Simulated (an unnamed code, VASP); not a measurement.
**TiNi3C in VASP and in the unnamed code**

```xyz
5
Lattice="3.5178 0.0000 0.0000 0.0000 3.5178 0.0000 0.0000 0.0000 3.5618" Properties=species:S:1:pos:R:3 pbc="T T T"
Ti    0.0000    0.0000    0.0000
Ni    1.7589    1.7589    3.4728
Ni    0.0000    1.7589    1.7275
Ni    1.7589    0.0000    1.7275
C     1.7589    1.7589    1.8343
```

Alike in both runs: task relaxation of cell and atoms; functional PBE; k mesh 6 × 6 × 6; occupations gaussian, width 0.1 eV; no spin polarisation.

|  | VASP | unnamed code |
| --- | --- | --- |
| version | VASP 6.6.1 | unnamed code |
| potentials or method | VASP PAW PBE potentials, release 64 (Ti_sv, Ni, C), cutoff 600 eV | scalar-relativistic, plane waves, PAW |
| valence electrons in the cell | 46 | 70 |

|  | VASP | unnamed code | unnamed code less VASP |
| --- | --- | --- | --- |
| gap on the k mesh at the Fermi level, each at its own relaxed structure (eV) | none | none | - |
| relaxed volume (Å³/atom) | 10.99 | 11.00 | +0.010 |
| relaxed cell length with the largest relative difference (Å) | 3.960 | 3.956 | -0.0038 |

A gap of «none» marks a metal or a gap that the smearing closes. VASP's potentials hold 46 valence electrons a cell and the unnamed code's 70, so a difference there can come from the potentials and not from the codes.

Noted on VASP's run: the volume moved by over 15 %.

Cost of the runs:

- unnamed code: 186 s of wall time on 1 thread of an Arm Neoverse V1, started by `dft run input.yaml --threads 1 --pin off --max-ram 2560MiB --backend cpu --events-out ev --progress --plain --runs-dir out`.

Each run was timed once on a shared host, so it is rough. The unnamed code's time covers its whole relaxation, of 18 steps. The unnamed code was a development build.
